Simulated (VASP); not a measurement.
**KBr: single point with PBE**

The system is KBr.

```xyz
2
Lattice="0.0000 3.2925 3.2925 3.2925 0.0000 3.2925 3.2925 3.2925 0.0000" Properties=species:S:1:pos:R:3 pbc="T T T"
K     0.0000   -0.3000   -0.3000
Br    3.2925    3.2925    3.2925
```

This cell differs from its parent crystal: atom 1 (K) moved by (-0.300, -0.300) A along y and z.

```yaml
Program: VASP 6.6.1
Task: single point
Functional: PBE
Potentials_or_basis: VASP PAW PBE potentials, release 64 (K_sv, Br)
Cutoff: 520 eV
k_mesh: 6 × 6 × 6
Occupations: gaussian, width 0.05 eV
Spin: no spin polarisation
```

| Item | Value |
| --- | --- |
| Pressure | 1.9 GPa |
| Largest force | 0.611 eV/Å |
| Band gap on the k mesh | 4.50 eV |

Forces in eV/Å, atoms in the order of the input:
```
K    0.000  0.432  0.432
Br   0.000 -0.432 -0.432
```

Stress tensor (GPa, compression positive):
```
 0.61  0.00  0.00
 0.00  2.57 -0.58
 0.00 -0.58  2.57
```

Levels at points of the mesh, in eV from the valence-band top:
```
           k point  band 4  band 5  band 6  band 7  band 8  band 9  band 10  band 11  band 12  band 13
(0.00, 0.00, 0.00)  -11.15  -11.11   -0.02   -0.01    0.00    4.50     7.62     7.83     7.96     8.63
(0.50, 0.00, 0.00)  -11.16  -10.89   -1.14   -0.32   -0.29    6.64     8.33     9.39     9.85    10.06
(0.00, 0.50, 0.00)  -11.16  -10.84   -1.13   -0.28   -0.22    6.53     8.03     9.38     9.49    10.28
(0.50, 0.50, 0.00)  -11.19  -11.08   -0.75   -0.29   -0.24    6.02     7.22     8.76     9.52    10.76
(0.00, 0.50, 0.50)  -11.21  -11.10   -0.78   -0.29   -0.27    6.13     7.17     9.50     9.62     9.84
```

It took 62 s on 1 thread of Intel(R) Xeon(R) Platinum 8375C CPU @ 2.90GHz (Ice Lake) (shared host), peak memory 0.22 GiB.

Caveat: the cell differs from its parent crystal (atom 1 (K) moved by (-0.300, -0.300) A along y and z).
